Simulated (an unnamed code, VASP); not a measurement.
One calculation of Re, two programs

The input INCAR:

```
ALGO     = Fast           # electronic algorithm
EDIFF    = 1E-6           # SCF threshold, eV
EDIFFG   = -0.04          # ionic threshold
ENCUT    = 600            # plane-wave cutoff, eV
GGA      = PE             # functional
IBRION   = 2              # ionic algorithm
ISIF     = 3              # what is computed and relaxed
ISMEAR   = 0              # smearing method
LASPH    = True           # aspherical terms in the spheres
LCHARG   = False          # write CHGCAR
LREAL    = False          # projectors in reciprocal space
LWAVE    = False          # write WAVECAR
NELM     = 60             # most SCF steps
NSW      = 90             # ionic steps
PREC     = Accurate       # precision mode
SIGMA    = 0.1            # smearing width, eV
```

The input KPOINTS:

```
k-points
0
Gamma
  4 4 4
```

File POSCAR:

```
Re
1.0
   -3.1988913854      3.1988913854      3.1988913854
    3.1988913854     -3.1988913854      3.1988913854
    3.1988913854      3.1988913854     -3.1988913854
Re
8
Direct
    0.2060000000      0.2060000000      0.2060000000
    0.5000000000      0.0000000000      0.2940000000
    0.2940000000      0.5000000000      0.0000000000
    0.0000000000      0.2940000000      0.5000000000
    0.7940000000      0.7940000000      0.7940000000
    0.5000000000      0.0000000000      0.7060000000
    0.7060000000      0.5000000000      0.0000000000
    0.0000000000      0.7060000000      0.5000000000
```

Input for the unnamed code:

```yaml
crystal:
  lattice:
    - [-3.1988913854, 3.1988913854, 3.1988913854]
    - [3.1988913854, -3.1988913854, 3.1988913854]
    - [3.1988913854, 3.1988913854, -3.1988913854]
  atoms:
    - { symbol: Re, position: [0.206, 0.206, 0.206] }
    - { symbol: Re, position: [0.5, 0.0, 0.294] }
    - { symbol: Re, position: [0.294, 0.5, 0.0] }
    - { symbol: Re, position: [0.0, 0.294, 0.5] }
    - { symbol: Re, position: [0.794, 0.794, 0.794] }
    - { symbol: Re, position: [0.5, 0.0, 0.706] }
    - { symbol: Re, position: [0.706, 0.5, 0.0] }
    - { symbol: Re, position: [0.0, 0.706, 0.5] }
basis:
  ecutwfc: 420
kpoints:
  mp_grid: { grid: [4, 4, 4] }
hamiltonian:
  xc: pbe
scf:
  occupations: { method: gaussian, width: 0.1 }
  lower_state_search: "off"
output:
  forces: true
  stress: true
  eigenvalues: true
relax:
  adjacent_minimum: "off"
  f_tol: 0.04
  max_steps: 70
  cell: { stress_tol: 0.4 }
```

Alike in both runs: task relaxation of cell and atoms; functional PBE; k mesh 4 × 4 × 4; occupations gaussian, width 0.1 eV; no spin polarisation.

```csv
,VASP,unnamed code
version,VASP 6.6.1,unnamed code
potentials or method,"VASP PAW PBE potentials, release 64 (Re), cutoff 600 eV","scalar-relativistic, plane waves, PAW"
valence electrons in the cell,56,120
```

The unnamed code gave:

- gap on the k mesh at the Fermi level, each at its own relaxed structure (eV): none
- relaxed volume (Å³/atom): 20.21
- relaxed cell length with the largest relative difference (Å): 5.944

Question: Estimate VASP's values.

Answer: gap on the k mesh at the Fermi level, each at its own relaxed structure (eV): none; relaxed volume (Å³/atom): 20.08; relaxed cell length with the largest relative difference (Å): 5.931.

A gap of «none» marks a metal or a gap that the smearing closes. VASP's potentials hold 56 valence electrons a cell and the unnamed code's 120, so a difference there can come from the potentials and not from the codes.

Neither program's run includes spin-orbit coupling. Noted on VASP's run: the volume moved by over 15 %.
